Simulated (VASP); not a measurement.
Set up this calculation in VASP 6.6.1, as the native input.

```yaml
Task: single point
Functional: r2SCAN
Potentials_or_basis: VASP PAW PBE potentials, release 64 (Ge_d)
Cutoff: 520 eV
k_mesh: 13 × 13 × 4
Occupations: fermi-dirac, width 0.1 eV
Spin: no spin polarisation
Dipole_correction: no
Further_INCAR_settings: ALGO = Normal; EDIFF = 1e-07; NBANDS = 36
```

Crystal: Ge.

```
Ge
1.0
     3.06528    0.00000    0.00000
    -1.53264    2.65461    0.00000
     0.00000    0.00000    9.63433
Ge
4
Direct
  0.00000 0.00000 0.00000
  0.00000 0.00000 0.50000
  0.33333 0.66667 0.25000
  0.66667 0.33333 0.75000
```

This isn't the form of Ge at room conditions, which is diamond.

These files were run (other wordings do the same):

POSCAR

```
Ge
1.0
    3.0652816991      0.0000000000      0.0000000000
   -1.5326408495      2.6546118211      0.0000000000
    0.0000000000      0.0000000000      9.6343265490
Ge
4
Direct
    1.0000000000      0.0000000000      1.0000000000
    1.0000000000      0.0000000000      0.5000000000
    0.3333333333      0.6666666667      0.2500000000
    0.6666666667      0.3333333333      0.7500000000
```

INCAR.step1

```
  ALGO = Normal
  EDIFF = 1E-4
  ENCUT = 520
  GGA = PE
  ISMEAR = -1
  LASPH = T
  LCHARG = F
  LREAL = F
  LWAVE = T
  NBANDS = 36
  NELM = 60
  PREC = Accurate
  SIGMA = 0.1
```

INCAR.step2

```
  ALGO = Normal
  EDIFF = 1E-7
  ENCUT = 520
  ISIF = 2
  ISMEAR = -1
  ISTART = 1
  LASPH = T
  LCHARG = F
  LMIXTAU = T
  LREAL = F
  LWAVE = F
  METAGGA = R2SCAN
  NBANDS = 36
  NELM = 60
  PREC = Accurate
  SIGMA = 0.1
```

KPOINTS

```
k-points
0
Gamma
  13 13 4
```

Potentials or basis: VASP PAW PBE potentials, release 64 (Ge_d).

Launch:

```console
$ cat potpaw_PBE.64/Ge_d/POTCAR > POTCAR
$ cp INCAR.step1 INCAR
$ mpirun -np 1 vasp_std > vasp.out
$ cp INCAR.step2 INCAR
$ mpirun -np 1 vasp_std > vasp.out
```

It gave:

| Item | Value |
| --- | --- |
| Pressure | -2.3 GPa |
| Band gap on the k mesh | zero (bands 28 and 29 overlap by 9.27 eV) |

Caveat: the PAW data sets were made with another functional, which shifts forces and pressure a little.

Run time: 4.5 min on 1 thread of Intel(R) Xeon(R) 6975P-C (Granite Rapids) (shared host), peak memory 0.27 GiB.
